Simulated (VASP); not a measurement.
# Ge (I4_1/amd) in VASP: notebook

The runs below take Ge through single point, with PBEsol.

Program: VASP 6.6.1. These are calculated values, not measurements. Logs are shortened: lines on timing, memory, paths and dates and some standing lists are left out, and cuts for length are marked.

### Step 1. The cell of the first run

The structure is tetragonal, space group I4_1/amd (No. 141). Conventional cell: a = 4.000 Å, b = 4.000 Å, c = 5.516 Å, α = 90.00°, β = 90.00°, γ = 90.00°. Within 3.2 Å of Ge (site symmetry -4m2) lie 4 Ge at 2.43 Å.

### Step 2. Single point, PBEsol (strain +0.000 along x and y, -0.025 along z)

INCAR

```
SYSTEM = Ge
ALGO = Normal ; EDIFF = 1E-6
ENCUT = 520 ; GGA = PS
ISIF = 2 ; ISMEAR = 0
LASPH = .TRUE. ; LCHARG = .FALSE.
LREAL = .FALSE. ; LWAVE = .FALSE.
NBANDS = 21 ; NELM = 80
PREC = Accurate ; SIGMA = 0.15
```

KPOINTS

```
k-points
0
G
  14 14 14
  0 0 0
```

POSCAR

```
Ge
1.0
    0.0000000000      2.8287700000      2.7580507500
    2.8287700000      0.0000000000      2.7580507500
    2.8287700000      2.8287700000      0.0000000000
Ge
2
Direct
    0.5000000000      0.5000000000      0.5000000000
    0.7500000000      0.7500000000      0.7500000000
```

Potentials or basis: VASP PAW PBE potentials, release 64 (Ge_d).

Run with:

```
cat potpaw_PBE.64/Ge_d/POTCAR > POTCAR
mpirun -np 1 vasp_std > vasp.out
```

OUTCAR:

```text
SYSTEM = Ge
   EDIFF = 1E-6
   ENCUT = 520
   GGA = PS
   ISIF = 2
   ISMEAR = 0
   LASPH = .TRUE.
   LREAL = .FALSE.
   NELM = 80
   PREC = Accurate

 ion  position               nearest neighbor table
   1  0.500  0.500  0.500-   2 2.43   2 2.43   2 2.43   2 2.43
   2  0.750  0.750  0.750-   1 2.43   1 2.43   1 2.43   1 2.43

  LATTYP: Found a body centered tetragonal cell.
 ALAT       =     4.0004848988
 C/A-ratio  =     1.3788582233

  Lattice vectors:

 A1 = (   0.0000000000,  -2.8287700000,  -2.7580507500)
 A2 = (   0.0000000000,   2.8287700000,  -2.7580507500)
 A3 = (   2.8287700000,   0.0000000000,   2.7580507500)

Analysis of symmetry for initial positions (statically):
=====================================================================
 Subroutine PRICEL returns:
 Original cell was already a primitive cell.

 Routine SETGRP: Setting up the symmetry group for a
 body centered tetragonal supercell.

 Subroutine GETGRP returns: Found 16 space group operations
 (whereof  8 operations were pure point group operations)
 out of a pool of 16 trial point group operations.

The static configuration has the point symmetry D_2d.
 The point group associated with its full space group is D_4h.

Analysis of symmetry for dynamics (positions and initial velocities):
=====================================================================
 Subroutine PRICEL returns:
 Original cell was already a primitive cell.

 Routine SETGRP: Setting up the symmetry group for a
 body centered tetragonal supercell.

 Subroutine GETGRP returns: Found 16 space group operations
 (whereof  8 operations were pure point group operations)
 out of a pool of 16 trial point group operations.

The dynamic configuration has the point symmetry D_2d.
 The point group associated with its full space group is D_4h.

 Subroutine INISYM returns: Found 16 space group operations
 (whereof  8 operations are pure point group operations),
 and found     1 'primitive' translations

----------------------------------------------------------------------------------------

                                     Primitive cell

  volume of cell :      44.1395

  direct lattice vectors                    reciprocal lattice vectors
     0.000000000  2.828770000  2.758050750    -0.176755268  0.176755268  0.181287455
     2.828770000  0.000000000  2.758050750     0.176755268 -0.176755268  0.181287455
     2.828770000  2.828770000  0.000000000     0.176755268  0.176755268 -0.181287455

  length of vectors
[... 81 lines left out ...]
   NELM   =     80;   NELMIN=  2; NELMDL= -5     # of ELM steps
   EDIFF  = 0.1E-05   stopping-criterion for ELM
   LREAL  =      F    real-space projection
   EDIFFG = 0.1E-04   stopping-criterion for IOM
   NSW    =      0    number of steps for IOM
   IBRION =     -1    ionic relax: 0-MD 1-quasi-New 2-CG
   NFREE  =      0    steps in history (QN), initial steepest desc. (CG)
   ISIF   =      2    stress and relaxation
   ISYM   =      2    0-nonsym 1-usesym 2-fastsym
   POTIM  = 0.5000    time-step for ionic-motion
   TEBEG  =    0.0;   TEEND  =   0.0 temperature during run
   PSTRESS=    0.0 pullay stress
   NELECT =      28.0000    total number of electrons
   NUPDOWN=      -1.0000    fix difference up-down
   EMIN   =  10.00;   EMAX   =-10.00  energy-range for DOS
   EFERMI =   0.00;   METHOD = LEGACY
   ISMEAR =     0;   SIGMA  =   0.15  broadening in eV -4-tet -1-fermi 0-gaus
   EFERMI_NEDOS =   21; number of points for ismear=-14 and -15
   IALGO  =     38    algorithm
   IMIX   =      4    mixing-type and parameters
     AMIX     =   0.40;   BMIX     =  1.00
     AMIX_MAG =   1.60;   BMIX_MAG =  1.00
  volume/ion in A,a.u.               =      22.07       148.93
  Fermi-wavevector in a.u.,A,eV,Ry     =   1.406647  2.658177 26.921231  1.978655
  Thomas-Fermi vector in A             =   2.528986
   LORBIT       =      0    0 simple, 1 ext, 2 COOP (PROOUT), +10 PAW based schemes
   GGA     = PS    functional components
   LHFCALC =     F    Hartree Fock is set to
   AEXX    =    0.0000 exact exchange contribution
   IVDW    =     0    specifies the selected vdW correction
   LEPSILON=     F    determine dielectric tensor
   LRPA    =     F    only Hartree local field effects (RPA)
 non-spin polarized calculation
 Gauss-broadening in eV      SIGMA  =   0.15
  energy-cutoff  :      520.00
  volume of cell :       44.14
 maximum number of plane-waves:      1219
 NGX is ok and might be reduce to    30

 number of electron      28.0000019 magnetization

 Free energy of the ion-electron system (eV)
  ---------------------------------------------------
  ext. energy  EPLUGINS =         0.00000000
  ---------------------------------------------------
  free energy    TOTEN  =        -9.85879640 eV

  energy without entropy =       -9.85836697  energy(sigma->0) =       -9.85858169

 E-fermi :   5.2063     XC(G=0): -10.2510

 val. band max:        5.0491811710   @ k =   0.0714   0.0000   0.0000
 cond. band min:       5.2415947708   @ k =   0.0000   0.0000   0.0000
 fundamental gap:      0.1924135999
 Fermi energy:         5.2062508748

 k-point     1 :       0.0000    0.0000    0.0000
  band No.  band energies     occupation
      1     -19.6933      2.00000
      2     -19.6863      2.00000
      3     -19.6863      2.00000
      4     -19.6515      2.00000
      5     -19.6484      2.00000
      6     -19.4277      2.00000
[... 565 lines left out ...]
     20      14.4170      0.00000
     21      14.8773      0.00000

 [... further k-points ...]

------------------------ aborting loop because EDIFF is reached ----------------------------------------

  FORCE on cell =-STRESS in cart. coord.  units (eV):
  Direction    XX          YY          ZZ          XY          YZ          ZX
  --------------------------------------------------------------------------------------
  -------------------------------------------------------------------------------------
  Total        0.5180832      0.5180832      1.0024739      0.0000000      0.0000000      0.0000000
  in kB       18.8054008     18.8054008     36.3878285      0.0000000      0.0000000      0.0000000
  external PRESSURE =      24.6662100 kB  Pullay stress =       0.0000000 kB

 VOLUME and BASIS-vectors are now :
 -----------------------------------------------------------------------------
  energy-cutoff  :      520.00
  volume of cell :       44.14
      direct lattice vectors                 reciprocal lattice vectors
     0.000000000  2.828770000  2.758050750    -0.176755268  0.176755268  0.181287455
     2.828770000  0.000000000  2.758050750     0.176755268 -0.176755268  0.181287455
     2.828770000  2.828770000  0.000000000     0.176755268  0.176755268 -0.181287455

 POSITION                                       TOTAL-FORCE (eV/Angst)
 -----------------------------------------------------------------------------------
      2.82877      2.82877      2.75805         0.000000      0.000000      0.000000
      4.24315      4.24315      4.13708        -0.000000     -0.000000     -0.000000
 -----------------------------------------------------------------------------------
    total drift:                                0.000000     -0.000000     -0.000000

  FREE ENERGIE OF THE ION-ELECTRON SYSTEM (eV)
  ---------------------------------------------------
  free  energy   TOTEN  =        -9.8587964040 eV

  energy  without entropy=       -9.8583669669  energy(sigma->0) =       -9.85858169
```

OSZICAR:

```text
N       E                     dE             d eps       ncg     rms          rms(c)
DAV:   1     0.190139604381E+03    0.19014E+03   -0.14559E+04 11613   0.367E+03
DAV:   2     0.176310759179E+02   -0.17251E+03   -0.16680E+03 10288   0.616E+02
DAV:   3    -0.912517250023E+01   -0.26756E+02   -0.26580E+02 11793   0.143E+02
DAV:   4    -0.100079371775E+02   -0.88276E+00   -0.88229E+00 11593   0.305E+01
DAV:   5    -0.100221893595E+02   -0.14252E-01   -0.14252E-01 11751   0.429E+00    0.337E+00
DAV:   6    -0.991062096220E+01    0.11157E+00   -0.37948E-02 13643   0.226E+00    0.192E+00
DAV:   7    -0.985763156017E+01    0.52989E-01   -0.62827E-02 11024   0.244E+00    0.159E-01
DAV:   8    -0.985869466184E+01   -0.10631E-02   -0.71348E-03 11905   0.116E+00    0.509E-02
DAV:   9    -0.985878129188E+01   -0.86630E-04   -0.22628E-04 12226   0.215E-01    0.119E-02
DAV:  10    -0.985879578457E+01   -0.14493E-04   -0.19563E-05 13438   0.374E-02    0.542E-03
DAV:  11    -0.985879681343E+01   -0.10289E-05   -0.49937E-06 14045   0.368E-02    0.151E-03
DAV:  12    -0.985879640402E+01    0.40940E-06   -0.81251E-07  6924   0.187E-02
   1 F= -.98587964E+01 E0= -.98585817E+01  d E =-.429437E-03
```

Run time: 78 s. Hardware: 1 thread of Intel Xeon 6975P-C (Granite Rapids), shared host; peak memory 0.3 GiB.

Results:

```
Free energy            : -9.8588 eV
Pressure               : 2.5 GPa
Band gap on the k mesh : 0.06 eV (least direct gap 0.09 eV)
```

Caveat: the cell differs from its parent crystal (strain +0.000 along x and y, -0.025 along z); the smearing spreads over this small gap; the PAW data sets were made with another functional, which shifts forces and pressure a little. A k mesh can miss the band edges.

### Step 3. Single point, PBEsol (strain -0.025 along x and y, +0.025 along z)

INCAR

```
SYSTEM = Ge
PREC = Accurate
ENCUT = 520
EDIFF = 1E-6
ISMEAR = 0
SIGMA = 0.15
LREAL = .False.
LASPH = .True.
NELM = 60
ALGO = Normal
ISIF = 2
LWAVE = .False.
LCHARG = .False.
GGA = PS
NBANDS = 21
```

KPOINTS

```
regular mesh
0
Gamma
  14 14 14
  0 0 0
```

POSCAR

```
Ge
1.0
    0.0000000000      2.7580507500      2.8994892500
    2.7580507500      0.0000000000      2.8994892500
    2.7580507500      2.7580507500      0.0000000000
Ge
2
Direct
    0.5000000000      0.5000000000      0.5000000000
    0.7500000000      0.7500000000      0.7500000000
```

Potentials or basis: VASP PAW PBE potentials, release 64 (Ge_d).

Run with:

```
cat potpaw_PBE.64/Ge_d/POTCAR > POTCAR
mpirun -np 1 vasp_std > vasp.out
```

It took 78 s on 1 thread of Intel Xeon 6975P-C (Granite Rapids), shared host; peak memory 0.3 GiB.

Results (log left out):

| Item | Value |
| --- | --- |
| Free energy | -9.8448 eV |
| Pressure | 2.5 GPa |
| Band gap on the k mesh | 0.01 eV (least direct gap 0.07 eV) |

Stress tensor (GPa, compression positive):
```
 3.85  0.00  0.00
 0.00  3.85  0.00
 0.00  0.00 -0.12
```

Levels at points of the mesh, in eV from the valence-band top:
```tsv
k point	band 10	band 11	band 12	band 13	band 14	band 15	band 16	band 17	band 18	band 19
(0.00, 0.00, 0.00)	-24.66	-13.14	-0.42	0.00	0.00	0.07	2.34	2.34	2.57	6.15
(0.50, 0.00, 0.00)	-24.62	-10.97	-7.89	-1.83	-1.35	0.01	3.48	3.75	6.86	10.33
(0.50, 0.50, 0.00)	-24.61	-9.31	-9.31	-3.07	-3.07	0.77	0.77	9.53	9.53	11.47
(0.50, 0.00, 0.50)	-24.62	-9.05	-9.05	-3.43	-3.43	0.36	0.36	9.42	9.42	11.45
```

Caveat: the cell differs from its parent crystal (strain -0.025 along x and y, +0.025 along z); the smearing spreads over this small gap; the PAW data sets were made with another functional, which shifts forces and pressure a little. A k mesh can miss the band edges.

### Step 4. Single point, PBEsol (strain +0.000 along x and y, +0.025 along z)

INCAR

```
PREC     = Accurate       # precision mode
ENCUT    = 520            # plane-wave cutoff, eV
EDIFF    = 1E-6           # SCF threshold, eV
ISMEAR   = 0              # smearing method
SIGMA    = 0.15           # smearing width, eV
LREAL    = False          # projectors in reciprocal space
LASPH    = True           # aspherical terms in the spheres
NELM     = 60             # most SCF steps
ALGO     = Normal         # electronic algorithm
ISIF     = 2              # what is computed and relaxed
LWAVE    = False          # write WAVECAR
LCHARG   = False          # write CHGCAR
GGA      = PS             # functional
NBANDS   = 21             # bands
```

KPOINTS

```
regular mesh
0
Gamma
  14 14 14
```

POSCAR

```
Ge
1.0
    0.0000000000      2.8287700000      2.8994892500
    2.8287700000      0.0000000000      2.8994892500
    2.8287700000      2.8287700000      0.0000000000
Ge
2
Direct
    0.5000000000      0.5000000000      0.5000000000
    0.7500000000      0.7500000000      0.7500000000
```

Run with:

```
cat potpaw_PBE.64/Ge_d/POTCAR > POTCAR
mpirun -np 1 vasp_std > vasp.out
```

Run time: 75 s. Hardware: 1 thread of Intel Xeon 6975P-C (Granite Rapids), shared host; peak memory 0.31 GiB.

It converged, with:

```yaml
Free_energy: -9.8684 eV
Pressure: -1.4 GPa
Band_gap_on_the_k_mesh: zero (bands 14 and 15 overlap by 0.03 eV)
```

Stress tensor (GPa, compression positive):
```
-0.78  0.00  0.00
 0.00 -0.78  0.00
 0.00  0.00 -2.56
```

Levels at points of the mesh, in eV from the Fermi level:
```tsv
k point	band 11	band 12	band 13	band 14	band 15	band 16	band 17	band 18
(0.00, 0.00, 0.00)	-12.63	-0.25	-0.15	0.05	0.05	2.47	2.47	2.58
(0.50, 0.00, 0.00)	-10.59	-7.53	-1.50	-1.28	0.02	3.62	3.76	6.94
(0.50, 0.50, 0.00)	-8.90	-8.90	-2.91	-2.91	0.81	0.81	9.25	9.25
(0.50, 0.00, 0.50)	-8.79	-8.79	-3.08	-3.08	0.62	0.62	9.24	9.24
```

Caveat: the cell differs from its parent crystal (strain +0.000 along x and y, +0.025 along z); semilocal functionals underestimate gaps, and a narrow one can read as zero; the PAW data sets were made with another functional, which shifts forces and pressure a little.

### Step 5. Summary

```tsv
cell	gap on the mesh (eV)	pressure (GPa)
a = 3.951, b = 3.951, c = 4.000 Å, angles 59.6, 59.6, 60.8°, 2 atoms	0.06	2.5
a = 4.002, b = 4.002, c = 3.900 Å, angles 60.8, 60.8, 58.3°, 2 atoms	0.01	2.5
a = 4.051, b = 4.051, c = 4.000 Å, angles 60.4, 60.4, 59.2°, 2 atoms	none	-1.4
```

Alike in all rows: task single point; level PBEsol; potentials or basis VASP PAW PBE potentials, release 64 (Ge_d); no spin polarisation; k mesh 14 × 14 × 14; cutoff (eV) 520; smearing gaussian 0.15 eV.

Caveats: the PAW data sets were made with another functional, which shifts forces and pressure a little; the smearing spreads over this small gap (at least some runs); semilocal functionals underestimate gaps, and a narrow one can read as zero (at least some runs).

Total energies depend on the potentials used, so only differences within one code and one set of settings carry meaning.

The gap in the log of VASP goes by the Fermi energy; the results here count the filled bands.